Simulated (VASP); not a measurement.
# AlRu in VASP: single point with PBE+D3(BJ)

Aim: the single point of AlRu with PBE+D3(BJ).

Everything below comes from runs of VASP 6.6.1. Logs are shortened: lines on timing, memory, paths and dates and some standing lists are left out, and cuts for length are marked.

**1. The cell of the first run**

The cell holds a slab with vacuum, 10 atoms: a = 4.231 Å, b = 4.231 Å, c = 19.772 Å, α = 90.00°, β = 90.00°, γ = 60.00°.

**2. Single point, PBE+D3(BJ)**

Input file INCAR:

```
SYSTEM = AlRu
PREC = Accurate ; ENCUT = 400
EDIFF = 1E-6 ; ISMEAR = -1
SIGMA = 0.01 ; LREAL = .FALSE.
LASPH = .TRUE. ; NELM = 120
ALGO = Normal ; ISIF = 2
LWAVE = .FALSE. ; LCHARG = .FALSE.
LDIPOL = .TRUE. ; IDIPOL = 3
DIPOL = 0.5 0.5 0.500 ; GGA = PE
IVDW = 12 ; NBANDS = 54
GGA_COMPAT = .FALSE. ; NELMDL = -8
```

Input file KPOINTS:

```
regular mesh
0
G
  5 5 1
  0 0 0
```

Input file POSCAR:

```
AlRu
1.0
    4.2307612932      0.0000000000      0.0000000000
    2.1153806466      3.6639467573      0.0000000000
    0.0000000000      0.0000000000     19.7724047939
Al Ru
5 5
Direct
    0.0000000000      0.0000000000      0.3034532250
    0.6666666667      0.6666666667      0.3908073472
    0.3333333333      0.3333333333      0.4781614694
    0.0000000000      0.0000000000      0.5655155917
    0.6666666667      0.6666666667      0.6528697139
    0.3333333333      0.3333333333      0.3471302861
    0.0000000000      0.0000000000      0.4344844083
    0.6666666667      0.6666666667      0.5218385306
    0.3333333333      0.3333333333      0.6091926528
    0.0000000000      0.0000000000      0.6965467750
```

Potentials or basis: VASP PAW PBE potentials, release 64 (Al, Ru_pv).

On the command line:

```bash
cat potpaw_PBE.64/Al/POTCAR potpaw_PBE.64/Ru_pv/POTCAR > POTCAR
mpirun -np 1 vasp_std > vasp.out
```

OUTCAR:

```text
SYSTEM = AlRu
   PREC = Accurate
   ENCUT = 400
   EDIFF = 1E-6
   ISMEAR = -1
   LREAL = .FALSE.
   LASPH = .TRUE.
   NELM = 120
   ISIF = 2
   GGA = PE
   IVDW = 12
   NELMDL = -8
 IVDW          = 12

 ion  position               nearest neighbor table
   1  0.000  0.000  0.303-   7 2.59   6 2.59   6 2.59   6 2.59   2 2.99   2 2.99   2 2.99
   2  0.667  0.667  0.391-   7 2.59   6 2.59   6 2.59   7 2.59   7 2.59   6 2.59   8 2.59   3 2.99
                             1 2.99   3 2.99   1 2.99   1 2.99   3 2.99
   3  0.333  0.333  0.478-   6 2.59   7 2.59   7 2.59   7 2.59   8 2.59   8 2.59   9 2.59   8 2.59
                             2 2.99   2 2.99   2 2.99   4 2.99   4 2.99   4 2.99
   4  0.000  0.000  0.566-  10 2.59   9 2.59   8 2.59   8 2.59   9 2.59   9 2.59   8 2.59   7 2.59
                             5 2.99   5 2.99   5 2.99   3 2.99   3 2.99   3 2.99
   5  0.667  0.667  0.653-   8 2.59  10 2.59   9 2.59   9 2.59  10 2.59  10 2.59   9 2.59   4 2.99
                             4 2.99   4 2.99
   6  0.333  0.333  0.347-   3 2.59   1 2.59   2 2.59   2 2.59   1 2.59   1 2.59   2 2.59   7 2.99
                             7 2.99   7 2.99
   7  0.000  0.000  0.434-   1 2.59   2 2.59   3 2.59   2 2.59   3 2.59   3 2.59   2 2.59   4 2.59
                             6 2.99   6 2.99   6 2.99   8 2.99   8 2.99   8 2.99
   8  0.667  0.667  0.522-   5 2.59   4 2.59   4 2.59   4 2.59   3 2.59   3 2.59   2 2.59   3 2.59
                             9 2.99   9 2.99   9 2.99   7 2.99   7 2.99   7 2.99
   9  0.333  0.333  0.609-   4 2.59   5 2.59   5 2.59   4 2.59   4 2.59   5 2.59   3 2.59   8 2.99
                            10 2.99   8 2.99  10 2.99  10 2.99   8 2.99
  10  0.000  0.000  0.697-   4 2.59   5 2.59   5 2.59   5 2.59   9 2.99   9 2.99   9 2.99

  LATTYP: Found a hexagonal cell.
 ALAT       =     4.2307612932
 C/A-ratio  =     4.6734862649

  Lattice vectors:

 A1 = (  -2.1153806466,  -3.6639467573,   0.0000000000)
 A2 = (   4.2307612932,   0.0000000000,   0.0000000000)
 A3 = (   0.0000000000,   0.0000000000,  19.7724047939)

Analysis of symmetry for initial positions (statically):
=====================================================================
 Subroutine PRICEL returns:
 Original cell was already a primitive cell.

 Routine SETGRP: Setting up the symmetry group for a
 hexagonal supercell.

 Subroutine GETGRP returns: Found  6 space group operations
 (whereof  6 operations were pure point group operations)
 out of a pool of 24 trial point group operations.

The static configuration has the point symmetry C_3v.

Analysis of symmetry for dynamics (positions and initial velocities):
=====================================================================
 Subroutine PRICEL returns:
 Original cell was already a primitive cell.

 Routine SETGRP: Setting up the symmetry group for a
 hexagonal supercell.

 Subroutine GETGRP returns: Found  6 space group operations
 (whereof  6 operations were pure point group operations)
 out of a pool of 24 trial point group operations.

The dynamic configuration has the point symmetry C_3v.

 Subroutine INISYM returns: Found  6 space group operations
 (whereof  6 operations are pure point group operations),
 and found     1 'primitive' translations

----------------------------------------------------------------------------------------

                                     Primitive cell

  volume of cell :     306.4977

  direct lattice vectors                    reciprocal lattice vectors
     4.230761293  0.000000000  0.000000000     0.236364080 -0.136464865  0.000000000
     2.115380647  3.663946757  0.000000000     0.000000000  0.272929730  0.000000000
     0.000000000  0.000000000 19.772404794     0.000000000  0.000000000  0.050575537

  length of vectors
     4.230761293  4.230761293 19.772404794     0.272929730  0.272929730  0.050575537

  position of ions in fractional coordinates (direct lattice)
     0.000000000  0.000000000  0.303453225
     0.666666667  0.666666667  0.390807347
     0.333333333  0.333333333  0.478161469
     0.000000000  0.000000000  0.565515592
     0.666666667  0.666666667  0.652869714
     0.333333333  0.333333333  0.347130286
     0.000000000  0.000000000  0.434484408
     0.666666667  0.666666667  0.521838531
     0.333333333  0.333333333  0.609192653
     0.000000000  0.000000000  0.696546775

  ion indices of the primitive-cell ions
   primitive index   ion index
                 1           1
                 2           2
                 3           3
                 4           4
                 5           5
                 6           6
                 7           7
                 8           8
                 9           9
                10          10

----------------------------------------------------------------------------------------

 KPOINTS: regular mesh

Automatic generation of k-mesh.
 Grid dimensions read from file:
 generate k-points for:    5    5    1

 Generating k-lattice:

  Cartesian coordinates                     Fractional coordinates (reciprocal lattice)
     0.047272816 -0.027292973  0.000000000     0.200000000  0.000000000  0.000000000
     0.000000000  0.054585946  0.000000000     0.000000000  0.200000000  0.000000000
     0.000000000  0.000000000  0.050575537     0.000000000  0.000000000  1.000000000

  Length of vectors
     0.054585946  0.054585946  0.050575537

  Shift w.r.t. Gamma in fractional coordinates (k-lattice)
     0.000000000  0.000000000  0.000000000

 Subroutine IBZKPT returns following result:
 ===========================================

 Found      5 irreducible k-points:

 Following reciprocal coordinates:
            Coordinates               Weight
  0.000000  0.000000  0.000000      1.000000
  0.200000 -0.000000  0.000000      6.000000
  0.400000  0.000000  0.000000      6.000000
  0.400000  0.200000  0.000000      6.000000
 -0.400000  0.200000  0.000000      6.000000
   k-points           NKPTS =      5   k-points in BZ     NKDIM =      5   number of bands    NBANDS=     54
   number of dos      NEDOS =    301   number of ions     NIONS =     10
   total plane-waves  NPLWV = 109760
   dimension x,y,z NGX =    28 NGY =   28 NGZ =  140
   dimension x,y,z NGXF=    56 NGYF=   56 NGZF=  280
   ions per type =               5   5
   NGX,Y,Z   is equivalent  to a cutoff of  11.00, 11.00, 11.77 a.u.
   NGXF,Y,Z  is equivalent  to a cutoff of  22.00, 22.00, 23.54 a.u.
 SYSTEM =  AlRu
   PREC   = accura    normal or accurate (medium, high low for compatibility)
   ISTART =      0    job   : 0-new  1-cont  2-samecut
   ICHARG =      2    charge: 1-file 2-atom 10-const
   ISPIN  =      1    spin polarized calculation?
   LNONCOLLINEAR =      F non collinear calculations
   LSORBIT =      F    spin-orbit coupling
   LASPH  =      T    aspherical Exc in radial PAW
   ENCUT  =  400.0 eV  29.40 Ry    5.42 a.u.   6.90  6.90 32.24*2*pi/ulx,y,z
   NELM   =    120;   NELMIN=  2; NELMDL= -8     # of ELM steps
   EDIFF  = 0.1E-05   stopping-criterion for ELM
   LREAL  =      F    real-space projection
   EDIFFG = 0.1E-04   stopping-criterion for IOM
   NSW    =      0    number of steps for IOM
   IBRION =     -1    ionic relax: 0-MD 1-quasi-New 2-CG
   NFREE  =      0    steps in history (QN), initial steepest desc. (CG)
   ISIF   =      2    stress and relaxation
   ISYM   =      2    0-nonsym 1-usesym 2-fastsym
   POTIM  = 0.5000    time-step for ionic-motion
   TEBEG  =    0.0;   TEEND  =   0.0 temperature during run
   PSTRESS=    0.0 pullay stress
   NELECT =      85.0000    total number of electrons
   NUPDOWN=      -1.0000    fix difference up-down
   EMIN   =  10.00;   EMAX   =-10.00  energy-range for DOS
   EFERMI =   0.00;   METHOD = LEGACY
   ISMEAR =    -1;   SIGMA  =   0.01  broadening in eV -4-tet -1-fermi 0-gaus
   EFERMI_NEDOS =   21; number of points for ismear=-14 and -15
   IALGO  =     38    algorithm
   IMIX   =      4    mixing-type and parameters
     AMIX     =   0.40;   BMIX     =  1.00
     AMIX_MAG =   1.60;   BMIX_MAG =  1.00
  volume/ion in A,a.u.               =      30.65       206.83
  Fermi-wavevector in a.u.,A,eV,Ry     =   1.067592  2.017457 15.507284  1.139753
  Thomas-Fermi vector in A             =   2.203214
   LORBIT       =      0    0 simple, 1 ext, 2 COOP (PROOUT), +10 PAW based schemes
   GGA     = PE    functional components
   LHFCALC =     F    Hartree Fock is set to
   AEXX    =    0.0000 exact exchange contribution
   IVDW    =    12    specifies the selected vdW correction
   LEPSILON=     F    determine dielectric tensor
   LRPA    =     F    only Hartree local field effects (RPA)
 non-spin polarized calculation
  energy-cutoff  :      400.00
  volume of cell :      306.50
 maximum number of plane-waves:      5597
   NGX = 13   NGY = 13   NGZ = 65

 dipolmoment           0.000000      0.000000      0.003452 electrons x Angstroem

 number of electron      84.9999997 magnetization

 dipolmoment           0.000000      0.000000     -0.029549 electrons x Angstroem

 Free energy of the ion-electron system (eV)
  ---------------------------------------------------
  ext. energy  EPLUGINS =         0.00000000
  ---------------------------------------------------
  free energy    TOTEN  =       -65.63858035 eV

  energy without entropy =      -65.63277877  energy(sigma->0) =      -65.63567956

 E-fermi :   2.3403     XC(G=0):  -6.6500

 val. band max:        2.3367265547   @ k =   0.4000   0.0000   0.0000
 cond. band min:       2.4056019521   @ k =   0.0000   0.0000   0.0000
 fundamental gap:      0.0688753973
 Fermi energy:         2.3402618643

 k-point     1 :       0.0000    0.0000    0.0000
  band No.  band energies     occupation
      1     -39.5950      2.00000
      2     -39.5950      2.00000
      3     -39.5946      2.00000
      4     -39.5252      2.00000
      5     -39.5252      2.00000
      6     -39.5057      2.00000
[... 46 lines left out ...]
     53       7.4132      0.00000
     54       7.4132      0.00000
[... 226 lines left out ...]
     53       6.3672      0.00000
     54       7.5888      0.00000

------------------------ aborting loop because EDIFF is reached ----------------------------------------

 vacuum level on the upper side and lower side of the slab       (xc-potential included)        -0.384        -0.039

 Edisp (eV)   -3.73668

 E8    (eV) :    -1.7515

  FORCE on cell =-STRESS in cart. coord.  units (eV):
  Direction    XX          YY          ZZ          XY          YZ          ZX
  --------------------------------------------------------------------------------------
  -------------------------------------------------------------------------------------
  Total      -7.58472    -7.58472    -4.83539     0.00000     0.00000     0.00000
  in kB     -39.64817   -39.64817   -25.27636     0.00000     0.00000     0.00000
  external pressure =      -34.86 kB  Pullay stress =        0.00 kB

 VOLUME and BASIS-vectors are now :
 -----------------------------------------------------------------------------
  energy-cutoff  :      400.00
  volume of cell :      306.50
      direct lattice vectors                 reciprocal lattice vectors
     4.230761293  0.000000000  0.000000000     0.236364080 -0.136464865  0.000000000
     2.115380647  3.663946757  0.000000000     0.000000000  0.272929730  0.000000000
     0.000000000  0.000000000 19.772404794     0.000000000  0.000000000  0.050575537

 POSITION                                       TOTAL-FORCE (eV/Angst)
 -----------------------------------------------------------------------------------
      0.00000      0.00000      6.00000         0.000000     -0.000000      0.679743
      4.23076      2.44263      7.72720         0.000000     -0.000000      0.046265
      2.11538      1.22132      9.45440        -0.000000     -0.000000      0.176529
      0.00000      0.00000     11.18160         0.000000     -0.000000      0.058467
      4.23076      2.44263     12.90880        -0.000000      0.000000     -0.157498
      2.11538      1.22132      6.86360        -0.000000     -0.000000     -0.151419
      0.00000      0.00000      8.59080         0.000000     -0.000000     -0.101430
      4.23076      2.44263     10.31800        -0.000000      0.000000     -0.116429
      2.11538      1.22132     12.04520         0.000000     -0.000000     -0.034725
      0.00000      0.00000     13.77240        -0.000000     -0.000000     -0.399504
 -----------------------------------------------------------------------------------
    total drift:                               -0.000000      0.000000     -0.000218

  FREE ENERGIE OF THE ION-ELECTRON SYSTEM (eV)
  ---------------------------------------------------
  free  energy   TOTEN  =       -69.3752593027 eV

  energy  without entropy=      -69.3694577165  energy(sigma->0) =      -69.37235851

 vacuum level on the upper side and lower side of the slab         6.245         6.613
```

Run time: 3.2 min. Hardware: 1 thread of Intel Xeon 8481C, shared host; peak memory 0.34 GiB.

Results:

| Quantity | Value |
| --- | --- |
| Free energy | -69.3753 eV |
| Largest force | 0.680 eV/Å |
| Band gap on the k mesh | zero (an odd number of electrons rules out a gap without spin polarisation) |
| Dispersion energy per atom | -0.374 eV |

Forces on the atoms (eV/Å):
```
Al   0.000  0.000  0.680
Al   0.000  0.000  0.046
Al   0.000  0.000  0.177
Al   0.000  0.000  0.058
Al   0.000  0.000 -0.157
Ru   0.000  0.000 -0.151
Ru   0.000  0.000 -0.101
Ru   0.000  0.000 -0.116
Ru   0.000  0.000 -0.035
Ru   0.000  0.000 -0.400
```

Caveat: three body term missing.

The gap in the log of VASP goes by the Fermi energy; the results here count the filled bands.